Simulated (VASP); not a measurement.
# TmInF4 (Immm) in VASP: single point with PBE

Aim: the single point of TmInF4 with PBE.

All numbers are computed with VASP 6.6.1; they aren't measurements. Logs are shortened: lines on timing, memory, paths and dates and some standing lists are left out, and cuts for length are marked.

## 1. The cell of the first run

Symmetry: Immm, No. 71, orthorhombic system. Conventional cell: a = 5.620 Å, b = 5.646 Å, c = 6.015 Å, α = 90.00°, β = 90.00°, γ = 90.00°. Within 3.3 Å of Tm (site symmetry mmm) lie 8 F at 2.50 Å and 2 In at 3.01 Å. In (site symmetry mmm) has 8 F at 2.50 Å and 2 Tm at 3.01 Å within 3.3 Å. F (site symmetry -1) has 2 Tm at 2.50 Å and 2 In at 2.50 Å and 6 F at 2.81 to 3.01 Å within 3.3 Å.

The cell was generated, and may not be a known phase.

## 2. Single point, PBE

Contents of INCAR:

```
ALGO = Normal
EDIFF = 1E-6
ENCUT = 600
GGA = PE
GGA_COMPAT = False
ISIF = 2
ISMEAR = 0
LASPH = True
LCHARG = True
LELF = True
LMAXMIX = 6
LREAL = False
LVHAR = True
LWAVE = False
NBANDS = 41
NELM = 200
PREC = Accurate
SIGMA = 0.15
```

Contents of KPOINTS:

```
k-points
0
Gamma
  3 3 3
```

Contents of POSCAR:

```
TmInF4
1.0
   -2.8101773916      2.8228563123      3.0073061776
    2.8101773916     -2.8228563123      3.0073061776
    2.8101773916      2.8228563123     -3.0073061776
Tm In F
1 1 4
Direct
    0.0000000000      0.5000000000      0.5000000000
    0.5000000000      0.0000000000      0.5000000000
    0.5000000000      0.0000000000      0.0000000000
    0.0000000000      0.5000000000      0.0000000000
    0.5000000000      0.5000000000      0.5000000000
    0.0000000000      0.0000000000      0.5000000000
```

Potentials or basis: VASP PAW PBE potentials, release 64 (Tm, In_d, F).

Run with:

```sh
> cat potpaw_PBE.64/Tm/POTCAR potpaw_PBE.64/In_d/POTCAR potpaw_PBE.64/F/POTCAR > POTCAR
> mpirun -np 1 vasp_std > vasp.out
```

OUTCAR:

```text
EDIFF = 1E-6
   ENCUT = 600
   GGA = PE
   ISIF = 2
   ISMEAR = 0
   LASPH = True
   LREAL = False
   NELM = 200
   PREC = Accurate

 ion  position               nearest neighbor table
   1  0.000  0.500  0.500-   3 2.50   4 2.50   5 2.50   6 2.50   4 2.50   6 2.50   5 2.50   3 2.50
                             2 3.01   2 3.01
   2  0.500  0.000  0.500-   3 2.50   4 2.50   5 2.50   6 2.50   3 2.50   5 2.50   6 2.50   4 2.50
                             1 3.01   1 3.01
   3  0.500  0.000  0.000-   1 2.50   2 2.50   2 2.50   1 2.50
   4  0.000  0.500  0.000-   1 2.50   2 2.50   1 2.50   2 2.50
   5  0.500  0.500  0.500-   1 2.50   2 2.50   2 2.50   1 2.50
   6  0.000  0.000  0.500-   1 2.50   2 2.50   1 2.50   2 2.50

  LATTYP: Found a body centered orthorhombic cell.
 ALAT       =     5.6203547832
 B/A-ratio  =     1.0045117866
 C/A-ratio  =     1.0701481645

  Lattice vectors:

 A1 = (  -2.8101773916,   2.8228563123,   3.0073061776)
 A2 = (   2.8101773916,  -2.8228563123,   3.0073061776)
 A3 = (   2.8101773916,   2.8228563123,  -3.0073061776)

Analysis of symmetry for initial positions (statically):
=====================================================================
 Subroutine PRICEL returns:
 Original cell was already a primitive cell.

 Routine SETGRP: Setting up the symmetry group for a
 body centered orthorhombic supercell.

 Subroutine GETGRP returns: Found  8 space group operations
 (whereof  8 operations were pure point group operations)
 out of a pool of  8 trial point group operations.

The static configuration has the point symmetry D_2h.

Analysis of symmetry for dynamics (positions and initial velocities):
=====================================================================
 Subroutine PRICEL returns:
 Original cell was already a primitive cell.

 Routine SETGRP: Setting up the symmetry group for a
 body centered orthorhombic supercell.

 Subroutine GETGRP returns: Found  8 space group operations
 (whereof  8 operations were pure point group operations)
 out of a pool of  8 trial point group operations.

The dynamic configuration has the point symmetry D_2h.

 Subroutine INISYM returns: Found  8 space group operations
 (whereof  8 operations are pure point group operations),
 and found     1 'primitive' translations

----------------------------------------------------------------------------------------

                                     Primitive cell

  volume of cell :      95.4246

  direct lattice vectors                    reciprocal lattice vectors
    -2.810177392  2.822856312  3.007306178     0.000000000  0.177125558  0.166261754
     2.810177392 -2.822856312  3.007306178     0.177924711  0.000000000  0.166261754
     2.810177392  2.822856312 -3.007306178     0.177924711  0.177125558  0.000000000

  length of vectors
     4.990942314  4.990942314  4.990942314     0.242932983  0.243516270  0.251059089

  position of ions in fractional coordinates (direct lattice)
     0.000000000  0.500000000  0.500000000
     0.500000000  0.000000000  0.500000000
     0.500000000  0.000000000  0.000000000
     1.000000000  0.500000000  1.000000000
     0.500000000  0.500000000  0.500000000
     0.000000000  0.000000000  0.500000000

  ion indices of the primitive-cell ions
   primitive index   ion index
                 1           1
                 2           2
                 3           3
                 4           4
                 5           5
                 6           6

----------------------------------------------------------------------------------------

 KPOINTS: k-points

Automatic generation of k-mesh.
 Grid dimensions read from file:
 generate k-points for:    3    3    3

 Generating k-lattice:

  Cartesian coordinates                     Fractional coordinates (reciprocal lattice)
     0.000000000  0.059041853  0.055420585     0.333333333 -0.000000000  0.000000000
     0.059308237  0.000000000  0.055420585     0.000000000  0.333333333  0.000000000
     0.059308237  0.059041853  0.000000000     0.000000000 -0.000000000  0.333333333

  Length of vectors
     0.080977661  0.081172090  0.083686363

  Shift w.r.t. Gamma in fractional coordinates (k-lattice)
     0.000000000  0.000000000  0.000000000

 Subroutine IBZKPT returns following result:
 ===========================================

 Found      8 irreducible k-points:

 Following reciprocal coordinates:
            Coordinates               Weight
  0.000000  0.000000  0.000000      1.000000
  0.333333  0.000000 -0.000000      4.000000
  0.000000  0.333333 -0.000000      4.000000
  0.333333  0.333333 -0.000000      8.000000
 -0.333333  0.333333  0.000000      4.000000
 -0.333333  0.333333  0.333333      2.000000
  0.333333 -0.333333  0.333333      2.000000
 -0.333333 -0.333333  0.333333      2.000000
   k-points           NKPTS =      8   k-points in BZ     NKDIM =      8   number of bands    NBANDS=     41
   number of dos      NEDOS =    301   number of ions     NIONS =      6
   total plane-waves  NPLWV =  64000
   dimension x,y,z NGX =    40 NGY =   40 NGZ =   40
   dimension x,y,z NGXF=    80 NGYF=   80 NGZF=   80
   ions per type =               1   1   4
   NGX,Y,Z   is equivalent  to a cutoff of  13.32, 13.32, 13.32 a.u.
   NGXF,Y,Z  is equivalent  to a cutoff of  26.65, 26.65, 26.65 a.u.
 SYSTEM =  unknown system
   PREC   = accura    normal or accurate (medium, high low for compatibility)
   ISTART =      0    job   : 0-new  1-cont  2-samecut
   ICHARG =      2    charge: 1-file 2-atom 10-const
   ISPIN  =      1    spin polarized calculation?
   LNONCOLLINEAR =      F non collinear calculations
   LSORBIT =      F    spin-orbit coupling
   LASPH  =      T    aspherical Exc in radial PAW
   ENCUT  =  600.0 eV  44.10 Ry    6.64 a.u.   9.97  9.97  9.97*2*pi/ulx,y,z
   NELM   =    200;   NELMIN=  2; NELMDL= -5     # of ELM steps
   EDIFF  = 0.1E-05   stopping-criterion for ELM
   LREAL  =      F    real-space projection
   EDIFFG = 0.1E-04   stopping-criterion for IOM
   NSW    =      0    number of steps for IOM
   IBRION =     -1    ionic relax: 0-MD 1-quasi-New 2-CG
   NFREE  =      0    steps in history (QN), initial steepest desc. (CG)
   ISIF   =      2    stress and relaxation
   ISYM   =      2    0-nonsym 1-usesym 2-fastsym
   POTIM  = 0.5000    time-step for ionic-motion
   TEBEG  =    0.0;   TEEND  =   0.0 temperature during run
   PSTRESS=    0.0 pullay stress
   NELECT =      64.0000    total number of electrons
   NUPDOWN=      -1.0000    fix difference up-down
   EMIN   =  10.00;   EMAX   =-10.00  energy-range for DOS
   EFERMI =   0.00;   METHOD = LEGACY
   ISMEAR =     0;   SIGMA  =   0.15  broadening in eV -4-tet -1-fermi 0-gaus
   EFERMI_NEDOS =   21; number of points for ismear=-14 and -15
   IALGO  =     38    algorithm
   IMIX   =      4    mixing-type and parameters
     AMIX     =   0.40;   BMIX     =  1.00
     AMIX_MAG =   1.60;   BMIX_MAG =  1.00
  volume/ion in A,a.u.               =      15.90       107.33
  Fermi-wavevector in a.u.,A,eV,Ry     =   1.433006  2.707989 27.939661  2.053507
  Thomas-Fermi vector in A             =   2.552572
   LORBIT       =      0    0 simple, 1 ext, 2 COOP (PROOUT), +10 PAW based schemes
   GGA     = PE    functional components
   LHFCALC =     F    Hartree Fock is set to
   AEXX    =    0.0000 exact exchange contribution
   IVDW    =     0    specifies the selected vdW correction
   LEPSILON=     F    determine dielectric tensor
   LRPA    =     F    only Hartree local field effects (RPA)
 non-spin polarized calculation
 Gauss-broadening in eV      SIGMA  =   0.15
  energy-cutoff  :      600.00
  volume of cell :       95.42
 maximum number of plane-waves:      3211
   NGX = 19   NGY = 19   NGZ = 19

 number of electron      63.9999988 magnetization

 Free energy of the ion-electron system (eV)
  ---------------------------------------------------
  ext. energy  EPLUGINS =         0.00000000
  ---------------------------------------------------
  free energy    TOTEN  =       -30.17423276 eV

  energy without entropy =      -29.95851105  energy(sigma->0) =      -30.06637190

 E-fermi :   2.8738     XC(G=0):  -9.6276

 val. band max:        2.8650993931   @ k =   0.0000   0.0000   0.0000
 cond. band min:       2.9577436698   @ k =   0.3333  -0.3333   0.3333
 fundamental gap:      0.0926442767
 Fermi energy:         2.8737941506

 k-point     1 :       0.0000    0.0000    0.0000
  band No.  band energies     occupation
      1     -47.0174      2.00000
      2     -20.9231      2.00000
      3     -20.5385      2.00000
      4     -20.5304      2.00000
      5     -20.5161      2.00000
      6     -20.4383      2.00000
[... 33 lines left out ...]
     40       9.7796      0.00000
     41      10.0633      0.00000

 k-point     2 :       0.3333    0.0000   -0.0000
  band No.  band energies     occupation
      1     -47.0170      2.00000
      2     -21.3721      2.00000
      3     -20.9377      2.00000
      4     -20.7050      2.00000
      5     -20.4721      2.00000
      6     -20.4205      2.00000
[... 33 lines left out ...]
     40       9.8352      0.00000
     41       9.9992      0.00000

 k-point     3 :       0.0000    0.3333   -0.0000
  band No.  band energies     occupation
      1     -47.0170      2.00000
      2     -21.3693      2.00000
      3     -20.9418      2.00000
      4     -20.7010      2.00000
      5     -20.4762      2.00000
      6     -20.4209      2.00000
[... 33 lines left out ...]
     40       9.8478      0.00000
     41       9.9907      0.00000

 k-point     4 :       0.3333    0.3333   -0.0000
  band No.  band energies     occupation
      1     -47.0169      2.00000
      2     -21.3590      2.00000
      3     -21.2194      2.00000
      4     -20.8377      2.00000
      5     -20.5859      2.00000
      6     -20.0101      2.00000
[... 33 lines left out ...]
     40       9.7774      0.00000
     41      10.0348      0.00000

 k-point     5 :      -0.3333    0.3333    0.0000
  band No.  band energies     occupation
      1     -47.0171      2.00000
      2     -21.2544      2.00000
      3     -21.0912      2.00000
      4     -20.6712      2.00000
      5     -20.5409      2.00000
      6     -20.3288      2.00000
[... 33 lines left out ...]
     40       9.2763      0.00000
     41       9.9489      0.00000

 k-point     6 :      -0.3333    0.3333    0.3333
  band No.  band energies     occupation
      1     -47.0168      2.00000
      2     -21.3960      2.00000
      3     -21.2650      2.00000
      4     -21.2013      2.00000
      5     -20.3406      2.00000
      6     -19.6827      2.00000
[... 33 lines left out ...]
     40      10.0628      0.00000
     41      10.1219      0.00000

 k-point     7 :       0.3333   -0.3333    0.3333
  band No.  band energies     occupation
      1     -47.0168      2.00000
      2     -21.3970      2.00000
      3     -21.2709      2.00000
      4     -21.1954      2.00000
      5     -20.3385      2.00000
      6     -19.6837      2.00000
[... 33 lines left out ...]
     40      10.0820      0.00000
     41      10.1203      0.00000

 k-point     8 :      -0.3333   -0.3333    0.3333
  band No.  band energies     occupation
      1     -47.0167      2.00000
      2     -21.4550      2.00000
      3     -21.2153      2.00000
      4     -21.2083      2.00000
      5     -20.3143      2.00000
      6     -19.7334      2.00000
[... 33 lines left out ...]
     40      10.1052      0.00000
     41      10.1176      0.00000

------------------------ aborting loop because EDIFF is reached ----------------------------------------

  FORCE on cell =-STRESS in cart. coord.  units (eV):
  Direction    XX          YY          ZZ          XY          YZ          ZX
  --------------------------------------------------------------------------------------
  -------------------------------------------------------------------------------------
  Total       -1.5625277     -1.7180249      1.0391932      0.0000000      0.0000000      0.0000000
  in kB      -26.2348252    -28.8456201     17.4480436      0.0000000      0.0000000      0.0000000
  external PRESSURE =     -12.5441339 kB  Pullay stress =       0.0000000 kB

 VOLUME and BASIS-vectors are now :
 -----------------------------------------------------------------------------
  energy-cutoff  :      600.00
  volume of cell :       95.42
      direct lattice vectors                 reciprocal lattice vectors
    -2.810177392  2.822856312  3.007306178     0.000000000  0.177125558  0.166261754
     2.810177392 -2.822856312  3.007306178     0.177924711  0.000000000  0.166261754
     2.810177392  2.822856312 -3.007306178     0.177924711  0.177125558  0.000000000

 POSITION                                       TOTAL-FORCE (eV/Angst)
 -----------------------------------------------------------------------------------
      2.81018      0.00000      0.00000         0.000000      0.000000      0.000000
      0.00000      2.82286      0.00000         0.000000      0.000000      0.000000
     -1.40509      1.41143      1.50365         0.000000      0.000000     -0.000000
      1.40509     -1.41143      1.50365        -0.000000     -0.000000     -0.000000
      1.40509      1.41143      1.50365        -0.000000      0.000000      0.000000
      1.40509      1.41143     -1.50365         0.000000      0.000000     -0.000000
 -----------------------------------------------------------------------------------
    total drift:                                0.000000     -0.000000      0.000000

  FREE ENERGIE OF THE ION-ELECTRON SYSTEM (eV)
  ---------------------------------------------------
  free  energy   TOTEN  =       -30.1742327586 eV

  energy  without entropy=      -29.9585110475  energy(sigma->0) =      -30.06637190
```

It took 2.8 min on 1 thread of Intel Xeon 8481C, shared host; peak memory 0.27 GiB.

What came out:

* Free energy: -30.1742 eV
* Pressure: -1.3 GPa
* Band gap on the k mesh: 0.03 eV (least direct gap 0.05 eV)

Caveat: the k points lie up to 0.51 Å⁻¹ apart; the smearing spreads over this small gap; spin-orbit coupling is left out, which moves the levels of the heavy elements; semilocal functionals describe open f shells poorly, which spoils levels, moments and volumes. Spin polarisation is off, so any magnetic state and its effect on volume and gap are missing.

The gap in the log of VASP goes by the Fermi energy; the results here count the filled bands.